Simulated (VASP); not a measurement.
The system is Pd.

```
Pd
1.0
     0.00000    1.95865    1.95865
     1.95865    0.00000    1.95865
     1.95865    1.95865    0.00000
Pd
1
Direct
  0.00000 0.00000 0.00000
```

```yaml
Program: VASP 6.6.1
Task: relaxation of cell and atoms
Functional: PBE
Dispersion: D3(BJ)
Potentials_or_basis: VASP PAW PBE potentials, release 64 (Pd)
Cutoff: 500 eV
k_mesh: 18 × 18 × 18
Occupations: gaussian, width 0.1 eV
Spin: no spin polarisation
```

At the start: pressure -4.2 GPa; volume 15.03 Å³/atom.

**Question.** Where does the relaxation end?

**Answer.** Over 6 steps the energy falls by 4.6 meV/atom and the volume is 14.68 Å³/atom (-2.3 %); space group Fm-3m (No. 225, to 0.1 Å) before and after.

The path:
```
step  energy change (eV)  largest force (eV/Å)  pressure (GPa)  volume (Å³)
   1              0.0000                0.0000           -4.17        15.03
   2              0.0061                0.0000            7.23        14.19
   3             -0.0046                0.0000           -0.03        14.69
   4             -0.0046                0.0000            0.07        14.68
   5             -0.0046                0.0000           -0.08        14.69
   6             -0.0046                0.0000            0.02        14.68
```

Final structure:
```cif
data_structure
_symmetry_space_group_name_H-M 'P 1'
_symmetry_Int_Tables_number 1
_cell_length_a 2.7487
_cell_length_b 2.7487
_cell_length_c 2.7487
_cell_angle_alpha 60.000
_cell_angle_beta 60.000
_cell_angle_gamma 60.000
_cell_volume 14.68
loop_
_atom_site_label
_atom_site_type_symbol
_atom_site_fract_x
_atom_site_fract_y
_atom_site_fract_z
_atom_site_occupancy
Pd1 Pd 0.00000 0.00000 0.00000 1
```

Timing: the PBE+D3(BJ) cell relaxation behind this took 2.2 min (wall time) on one MPI rank of Intel Xeon 8481C. Command: `mpirun -np 1 vasp_std > vasp.out`. The host was shared with other jobs.
